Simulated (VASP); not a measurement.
## C: single point with PBE

The system is C.

```xyz
2
Lattice="0.0000 1.7825 1.7825 1.7825 0.0000 1.7825 1.7825 1.7825 0.0000" Properties=species:S:1:pos:R:3 pbc="T T T"
C     0.0000    0.0000    0.0000
C     0.8913    0.8913    0.8913
```

```json
{
  "Program": "VASP 6.6.1",
  "Task": "single point",
  "Functional": "PBE",
  "Potentials or basis": "VASP PAW PBE potentials, release 64 (C)",
  "Cutoff": "600 eV",
  "k mesh": "24 × 24 × 24",
  "Occupations": "gaussian, width 0.02 eV",
  "Spin": "no spin polarisation",
  "Dipole correction": "no",
  "Further INCAR settings": "ALGO = Normal; EDIFF = 1e-06; NBANDS = 11"
}
```

| Item | Value |
| --- | --- |
| Pressure | 2.4 GPa |
| Band gap on the k mesh | 4.14 eV (least direct gap 5.59 eV) |

Levels at points of the mesh, in eV from the valence-band top:
```csv
k point,band 1,band 2,band 3,band 4,band 5,band 6,band 7,band 8,band 9
"(0.00, 0.00, 0.00)",-21.50,0.00,0.00,0.00,5.59,5.59,5.59,13.36,19.31
"(0.50, 0.00, 0.00)",-15.71,-13.39,-2.80,-2.80,8.46,8.46,8.87,15.71,21.91
"(0.50, 0.50, 0.00)",-12.77,-12.77,-6.31,-6.31,4.76,4.76,16.83,16.83,23.25
```

It used 35 s of CPU time on 1 thread of Intel(R) Xeon(R) Processor (Emerald Rapids), with other jobs on the host.

A k mesh can miss the band edges.
